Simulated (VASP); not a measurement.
Here is a VASP 6.6.1 calculation.

File INCAR:

```
ALGO     = Normal         # electronic algorithm
EDIFF    = 1E-6           # SCF threshold, eV
EDIFFG   = -0.001         # ionic threshold
ENCUT    = 600            # plane-wave cutoff, eV
GGA      = PE             # functional
IBRION   = 2              # ionic algorithm
ISIF     = 3              # what is computed and relaxed
ISMEAR   = -1             # smearing method
LASPH    = T              # aspherical terms in the spheres
LCHARG   = F              # write CHGCAR
LREAL    = F              # projectors in reciprocal space
LWAVE    = F              # write WAVECAR
NELM     = 80             # most SCF steps
NSW      = 80             # ionic steps
PREC     = Accurate       # precision mode
PSTRESS  = 150.0        
SIGMA    = 0.15           # smearing width, eV
```

KPOINTS

```
k-points
0
Gamma
  12 12 6
```

The input POSCAR:

```
GaSbAs2
1.0
    3.6842564886      0.0000000000      0.0000000000
    0.0000000000      3.6842564886      0.0000000000
    0.0000000000      0.0000000000      6.6857418248
Ga Sb As
1 1 2
Direct
    0.5000000000      0.5000000000      0.0000000000
    0.0000000000      0.0000000000      0.5000000000
    0.5000000000      0.0000000000      0.7832824352
    0.0000000000      0.5000000000      0.2167175648
```

Potentials or basis: VASP PAW PBE potentials, release 64 (Ga_d, Sb, As).

Launch:

```console
$ cat potpaw_PBE.64/Ga_d/POTCAR potpaw_PBE.64/Sb/POTCAR potpaw_PBE.64/As/POTCAR > POTCAR
$ mpirun -np 1 vasp_std > vasp.out
```

(1) What does it give for the relaxed volume?

(2) Estimate the space group after relaxing (to 0.1 Å).

## Answers

(1) 22.72 Å³/atom.

(2) P-4m2 (No. 115).

Caveat: the cell is relaxed towards a set pressure, so the run minimises the enthalpy, not the energy.

Timing: the PBE cell relaxation behind this (4 atoms in its input) took 5.4 min (wall time) on one MPI rank of Intel Xeon 6975P-C (Granite Rapids). The host was shared with other jobs, which can slow a run.
